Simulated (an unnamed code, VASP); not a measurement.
**Fe in VASP and in the unnamed code**

```
CELL_PARAMETERS angstrom
-1.37571 1.37571 1.37571
1.37571 -1.37571 1.37571
1.37571 1.37571 -1.37571
ATOMIC_POSITIONS crystal
Fe 0.00000 0.00000 0.00000
```

Alike in both runs: functional LDA; k mesh 21 × 21 × 21; occupations fermi-dirac, width 0.05 eV; collinear spin.

The unnamed code relaxed the structure, and its values are those at the end. VASP's run is a single point on that final structure, the one shown.

|  | VASP | unnamed code |
| --- | --- | --- |
| version | VASP 6.6.1 | unnamed code |
| potentials or method | VASP PAW LDA potentials, release 64 (Fe) | PAW with the unnamed code's default frozen-core files, scalar-relativistic |
| plane-wave cutoff (eV) | 520 | 420 |
| valence electrons in the cell | 8 | 16 |

The unnamed code gave:

| Property | Result |
| --- | --- |
| pressure (GPa) | 0.0 |
| net moment per atom (μB) | 2.01 |
| size of the moment on the site where the two differ most (μB) | 2.01 |

Task: Which values does VASP return?

Result: Pressure (GPa): -1.0; net moment per atom (μB): 1.97; size of the moment on the site where the two differ most (μB): 1.94.

LDA's correlation is that of Perdew and Zunger in VASP and of Perdew and Wang (1992) in the unnamed code. Site moments also hang on the region over which each program counts them. VASP's potentials hold 8 valence electrons a cell and the unnamed code's 16, so a difference there can come from the potentials and not from the codes.

How long it took:

|  | VASP | unnamed code |
| --- | --- | --- |
| wall time | not given | 21 s |
| run on | 1 core | 1 thread |
| processor | AMD EPYC 9R45 (Zen 5) | Arm Neoverse V2 |
| launch command | `mpirun -np 1 vasp_std > vasp.out` | `dft run input.yaml --threads 1 --pin off --max-ram 3072MiB --backend cpu --events-out ev --progress --plain --runs-dir out` |

Each run was timed once on a host shared with other jobs, which can slow it. The unnamed code's time covers its whole relaxation, of 4 steps. The unnamed code was a development build.
